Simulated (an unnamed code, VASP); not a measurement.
# Fe2O3 in VASP and in the unnamed code

```
CELL_PARAMETERS angstrom
2.50358 1.44544 4.62323
-2.50358 1.44544 4.62323
0.00000 -2.89088 4.62323
ATOMIC_POSITIONS crystal
Fe 0.35604 0.35604 0.35604
Fe 0.14396 0.14396 0.14396
Fe 0.64396 0.64396 0.64396
Fe 0.85604 0.85604 0.85604
O 0.55983 0.94016 0.25000
O 0.25000 0.55983 0.94016
O 0.94016 0.25000 0.55983
O 0.44017 0.05984 0.75000
O 0.75000 0.44017 0.05984
O 0.05984 0.75000 0.44017
```

Alike in both runs: functional PBE; k mesh 6 × 6 × 6; occupations gaussian, width 0.05 eV; collinear spin.

The unnamed code relaxed the structure, and its values are those at the end. VASP's run is a single point on that final structure, the one shown.

|  | VASP | unnamed code |
| --- | --- | --- |
| version | VASP 6.6.1 | unnamed code |
| potentials or method | VASP PAW PBE potentials, release 64 (Fe, O) | scalar-relativistic, plane waves, PAW |
| plane-wave cutoff (eV) | 600 | 420 |
| valence electrons in the cell | 68 | 100 |

```csv
,VASP,unnamed code,unnamed code less VASP
gap on the k mesh at the Fermi level (eV),0.57,0.61,+0.040
least direct gap on the mesh (eV),0.59,0.63,+0.042
pressure (GPa),-0.2,0.0,+0.17
rms of the force components (eV/Å),0.010,0.002,-0.0086
net moment per atom (μB),0.00,0.00,0.000
size of the moment on the site where the two differ most (μB),3.53,3.32,-0.214
```

Site moments also hang on the region over which each program counts them. VASP's potentials hold 68 valence electrons a cell and the unnamed code's 100, so a difference there can come from the potentials and not from the codes.

Run times:

|  | VASP | unnamed code |
| --- | --- | --- |
| wall time | not given | 10 min |
| run on | 1 core | 2 threads |
| processor | Intel Xeon 6975P-C (Granite Rapids) | Intel Xeon at 2.5 GHz (Skylake/Cascade Lake) |
| launch command | `mpirun -np 1 vasp_std > vasp.out` | `dft run input.yaml --threads 2 --pin off --max-ram 5120MiB --backend cpu --events-out ev --progress --plain --runs-dir out` |

Each time is that of a single run on a host shared with other jobs, which can slow it. The unnamed code's time covers its whole relaxation, of 15 steps. The unnamed code was a development build.
